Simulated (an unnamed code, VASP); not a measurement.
# Two plane-wave programs on Sb

File INCAR:

```
SYSTEM = Sb
PREC = Accurate
ENCUT = 400
EDIFF = 1E-6
ISMEAR = 0
SIGMA = 0.04
LREAL = .False.
LASPH = .True.
NELM = 120
ALGO = Normal
ISIF = 2
LWAVE = .False.
LCHARG = .False.
LDIPOL = .True.
IDIPOL = 3
DIPOL = 0.5 0.5 0.320
GGA = RE
IVDW = 12
NBANDS = 22
GGA_COMPAT = .False.
NELMDL = -8
```

The input KPOINTS:

```
regular mesh
0
Gamma
  12 12 1
  0 0 0
```

The input POSCAR:

```
Sb
1.0
    4.0799266527      0.0000000000      0.0000000000
   -2.0399633263      3.5333201268      0.0000000000
    0.0000000000      0.0000000000     26.8700000000
Sb
2
Direct
    0.3333333333      0.6666666667      0.2895688410
    0.6666666667      0.3333333333      0.3510125849
```

Input for the unnamed code:

```yaml
crystal:
  lattice:
    - [4.0799266527, 0.0, 0.0]
    - [-2.0399633263, 3.5333201268, 0.0]
    - [0.0, 0.0, 26.87]
  atoms:
    - { symbol: Sb, position: [0.3333333333, 0.6666666667, 0.289568841] }
    - { symbol: Sb, position: [0.6666666667, 0.3333333333, 0.3510125849] }
basis:
  ecutwfc: 420
kpoints:
  mp_grid: { grid: [12, 12, 1] }
hamiltonian:
  xc: revpbe
  dispersion: d3bj
  pseudopotentials: { kind: paw, paw: { folder: soft_1 } }
scf:
  occupations: { method: gaussian, width: 0.04 }
  n_extra_bands: 6
  max_iter: 160
output:
  forces: true
  eigenvalues: true
  write_density: true
  write_potential: true
  elf: true
  volumetric_format: npy
efield:
  axis: 3
  dipole_correction: true
```

Alike in both runs: task single point; functional revPBE; dispersion D3(BJ); k mesh 12 × 12 × 1; occupations gaussian, width 0.04 eV; no spin polarisation.

```csv
,VASP,unnamed code
version,VASP 6.6.1,unnamed code
potentials or method,"VASP PAW PBE potentials, release 64 (Sb_d_GW)","scalar-relativistic, plane waves, PAW"
plane-wave cutoff (eV),400,420
valence electrons in the cell,30,30
```

|  | VASP | unnamed code | unnamed code less VASP |
| --- | --- | --- | --- |
| gap on the k mesh at the Fermi level (eV) | 1.24 | 1.24 | -0.002 |
| least direct gap on the mesh (eV) | 1.70 | 1.70 | 0.000 |
| rms of the force components (eV/Å) | 0.015 | 0.016 | +0.0008 |

VASP's potentials were made for PBE, not for revPBE. Atom by atom the forces differ by 0.001 eV/Å (rms over components). The unnamed code's warnings: xc potential rough in thin density.

Neither program's run includes spin-orbit coupling.

Time and hardware:

- unnamed code: 8.1 s of wall time on 2 threads of an Arm Neoverse V2, started by `dft run input.yaml --threads 2 --pin off --max-ram 5120MiB --backend cpu --events-out ev --progress --plain --runs-dir out`.

Each time is that of a single run on a host shared with other jobs, which can slow it. A time includes anything else that the run computed. The unnamed code was a development build.
